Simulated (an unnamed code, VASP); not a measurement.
## One calculation of Si, two programs

The input POSCAR:

```
Si
1.0
    0.0272211890      2.7493400848      2.7493400848
    2.7493400848      0.0272211890      2.7493400848
    2.7493400848      2.7493400848      0.0272211890
Si
2
Direct
    0.0005776340      0.0005776340      0.0005776340
    0.2494223660      0.2494223660      0.2494223660
```

INCAR.step1

```
SYSTEM = Si
PREC = Accurate
ENCUT = 400
EDIFF = 1E-5
ISMEAR = 0
SIGMA = 0.01
LREAL = .False.
LASPH = .True.
NELM = 120
ALGO = Normal
ISIF = 2
LWAVE = .True.
LCHARG = .False.
NBANDS = 11
GGA = PE
GGA_COMPAT = .False.
```

INCAR.step2

```
SYSTEM = Si
PREC = Accurate
ENCUT = 400
EDIFF = 1E-6
ISMEAR = 0
SIGMA = 0.01
LREAL = .False.
LASPH = .True.
NELM = 120
ALGO = Normal
ISIF = 2
LWAVE = .False.
LCHARG = .False.
GGA = PE
LHFCALC = .True.
HFSCREEN = 0.2079
PRECFOCK = Normal
NBANDS = 11
ISTART = 1
GGA_COMPAT = .False.
```

Contents of KPOINTS:

```
regular mesh
0
Gamma
  6 6 6
  0 0 0
```

Input for the unnamed code:

```yaml
crystal:
  lattice:
    - [0.027221189, 2.7493400848, 2.7493400848]
    - [2.7493400848, 0.027221189, 2.7493400848]
    - [2.7493400848, 2.7493400848, 0.027221189]
  atoms:
    - { symbol: Si, position: [0.000577634, 0.000577634, 0.000577634] }
    - { symbol: Si, position: [0.249422366, 0.249422366, 0.249422366] }
kpoints:
  mp_grid: { grid: [6, 6, 6] }
  band_path:
    path:
      - [0.0, 0.0, 0.0]
      - [0.5, 0.0, 0.5]
      - [0.625, 0.25, 0.625]
      - [0.375, 0.375, 0.75]
      - [0.5, 0.5, 0.5]
      - [0.5, 0.25, 0.75]
      - [0.4, 0.0, 0.4]
    npoints: 1
hamiltonian:
  xc: hse06
scf:
  occupations: { method: fixed }
  n_extra_bands: 4
output:
  forces: true
  stress: true
  eigenvalues: true
```

Change from the starting cell: shear_111 strain +1.5%.

Alike in both runs: task single point; functional HSE06; k mesh 6 × 6 × 6; no spin polarisation.

```csv
,VASP,unnamed code
version,VASP 6.6.1,unnamed code
potentials or method,"VASP PAW PBE potentials, release 64 (Si)","plane waves, PAW"
plane-wave cutoff (eV),400,420
occupations,"gaussian, width 0.01 eV",fixed
valence electrons in the cell,8,8
```

The unnamed code gave:

| Property | Result |
| --- | --- |
| gap on the k mesh at the Fermi level (eV) | 1.21 |
| pressure (GPa) | -1.6 |
| traceless stress, the component that is largest in VASP (GPa) | -0.80 |

Question: Which values does VASP return?

Answer: gap on the k mesh at the Fermi level (eV): 1.22; pressure (GPa): -1.9; traceless stress, the component that is largest in VASP (GPa): -0.80.

The unnamed code's warnings: stress exchange threshold loose, stress scf threshold loose.
